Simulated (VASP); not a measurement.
Here is a VASP 6.6.1 calculation.

The input INCAR:

```
ALGO     = Normal         # electronic algorithm
EDIFF    = 1E-6           # SCF threshold, eV
ENCUT    = 520            # plane-wave cutoff, eV
GGA      = PE             # functional
ISIF     = 2              # what is computed and relaxed
ISMEAR   = -1             # smearing method
LASPH    = True           # aspherical terms in the spheres
LCHARG   = False          # write CHGCAR
LREAL    = Auto         
LUSENCCL = False        
LWAVE    = False          # write WAVECAR
NBANDS   = 168            # bands
NELECT   = 288.0        
NELM     = 100            # most SCF steps
PREC     = Accurate       # precision mode
SIGMA    = 0.01           # smearing width, eV
```

The input KPOINTS:

```
k-points
0
Gamma
  4 4 3
```

Contents of POSCAR:

```
Ti11VO24
1.0
    4.5940000000      4.5940000000      0.0000000000
   -4.5940000000      4.5940000000      0.0000000000
    0.0000000000      0.0000000000      8.8770000000
V Ti O
1 11 24
Direct
    0.0000000000      0.0000000000      0.0000000000
    0.0000000000      0.0000000000      0.3344387711
    0.0000000000      0.0000000000      0.6655612289
    0.5000000000      0.5000000000      0.0000000000
    0.5000000000      0.5000000000      0.3329590853
    0.5000000000      0.5000000000      0.6670409147
    0.5000000000      0.0000000000      0.1671710467
    0.5000000000      0.0000000000      0.5000000000
    0.5000000000      0.0000000000      0.8328289533
    0.0000000000      0.5000000000      0.1655203866
    0.0000000000      0.5000000000      0.5000000000
    0.0000000000      0.5000000000      0.8344796134
    0.2989199313      0.0000000000      0.0000000000
    0.3025419588      0.0000000000      0.3321516797
    0.3025419588      0.0000000000      0.6678483203
    0.8048004722      0.5000000000      0.0000000000
    0.8058979018      0.5000000000      0.3321140951
    0.8058979018      0.5000000000      0.6678859049
    0.5000000000      0.3036585012      0.1666002843
    0.5000000000      0.3035174141      0.5000000000
    0.5000000000      0.3036585012      0.8333997157
    0.0000000000      0.8090217690      0.1566796498
    0.0000000000      0.8062124435      0.5000000000
    0.0000000000      0.8090217690      0.8433203502
    0.7010800687      0.0000000000      0.0000000000
    0.6974580412      0.0000000000      0.3321516797
    0.6974580412      0.0000000000      0.6678483203
    0.1951995278      0.5000000000      0.0000000000
    0.1941020982      0.5000000000      0.3321140951
    0.1941020982      0.5000000000      0.6678859049
    0.5000000000      0.6963414988      0.1666002843
    0.5000000000      0.6964825859      0.5000000000
    0.5000000000      0.6963414988      0.8333997157
    0.0000000000      0.1909782310      0.1566796498
    0.0000000000      0.1937875565      0.5000000000
    0.0000000000      0.1909782310      0.8433203502
```

Potentials or basis: VASP PAW PBE potentials, release 64 (V_sv, Ti_sv, O).

The run is started by

```console
$ cat potpaw_PBE.64/V_sv/POTCAR potpaw_PBE.64/Ti_sv/POTCAR potpaw_PBE.64/O/POTCAR > POTCAR
$ mpirun -np 1 vasp_std > vasp.out
```

Predict the largest force.

0.041 eV/Å.

Forces in eV/Å, atoms in the order of the input:
```
V    0.000  0.000  0.000
Ti   0.000  0.000 -0.038
Ti   0.000  0.000  0.038
Ti   0.000  0.000  0.000
Ti   0.000  0.000 -0.005
Ti   0.000  0.000  0.005
Ti   0.000  0.000 -0.026
Ti   0.000  0.000  0.000
Ti   0.000  0.000  0.026
Ti   0.000  0.000  0.025
Ti   0.000  0.000  0.000
Ti   0.000  0.000 -0.025
O    0.006  0.006  0.000
O   -0.015 -0.015  0.009
O   -0.015 -0.015 -0.009
O   -0.019 -0.019  0.000
O   -0.021 -0.021 -0.002
O   -0.021 -0.021  0.002
O    0.016 -0.016 -0.002
O    0.015 -0.015  0.000
O    0.016 -0.016  0.002
O    0.027 -0.027  0.014
O    0.029 -0.029  0.000
O    0.027 -0.027 -0.014
O   -0.006 -0.006  0.000
O    0.015  0.015  0.009
O    0.015  0.015 -0.009
O    0.019  0.019  0.000
O    0.021  0.021 -0.002
O    0.021  0.021  0.002
O   -0.016  0.016 -0.002
O   -0.015  0.015  0.000
O   -0.016  0.016  0.002
O   -0.027  0.027  0.014
O   -0.029  0.029  0.000
O   -0.027  0.027 -0.014
```

Caveat: the cell carries a net charge on a neutralising background, which shifts energy and pressure.

Cost: the PBE single point behind this (36 atoms in its input) took 4.1 min on one NVIDIA H100 GPU, with one MPI rank of AMD EPYC 7R13 (Zen 3). The host and GPU were shared with other jobs.
